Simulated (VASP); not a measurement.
CdF2:

```
Cd F
1.0
     0.00000    2.69400    2.69400
     2.69400    0.00000    2.69400
     2.69400    2.69400    0.00000
Cd F
1 2
Direct
  0.00000 0.00000 0.00000
  0.25000 0.25000 0.25000
  0.75000 0.75000 0.75000
```

Program: VASP 6.6.1. Alike in all runs: task single point; potentials or basis VASP PAW PBE potentials, release 64 (Cd, F); no spin polarisation; cell as given; cutoff (eV) 600.

Q: Order these runs on this cell by their band gap on the k mesh, lowest first.
A. level PBE; k mesh 2 × 2 × 3, shifted; smearing gaussian 0.01 eV
B. level PBE; k mesh 3 × 3 × 3; smearing tetrahedron
C. level PBE; k mesh 2 × 2 × 2, shifted; smearing gaussian 0.1 eV
D. level RPBE; k mesh 3 × 2 × 2, shifted; smearing fermi-dirac 0.025852 eV
E. level PBE; k mesh 4 × 4 × 4; smearing gaussian 0.01 eV

A: E (3.07 eV), B (3.27 eV), A (3.64 eV), C (3.83 eV), D (5.16 eV).

Caveats: some runs use coarse meshes; a shifted mesh leaves out Γ, where band edges can lie (at least some runs); an odd mesh through Γ misses points on the zone boundary, where band edges can lie (at least some runs).

A k mesh can miss the band edges, odd and even meshes differently.

Wall times with 3 atoms in the input: RPBE single point, 16 s; PBE single point (4 runs), 11 to 96 s each. They ran on one MPI rank of AMD EPYC 7R43 (Zen 3). Launch command: `mpirun -np 1 vasp_std > vasp.out`. This isn't a like-for-like benchmark. The hosts were shared with other jobs, which can slow a run.
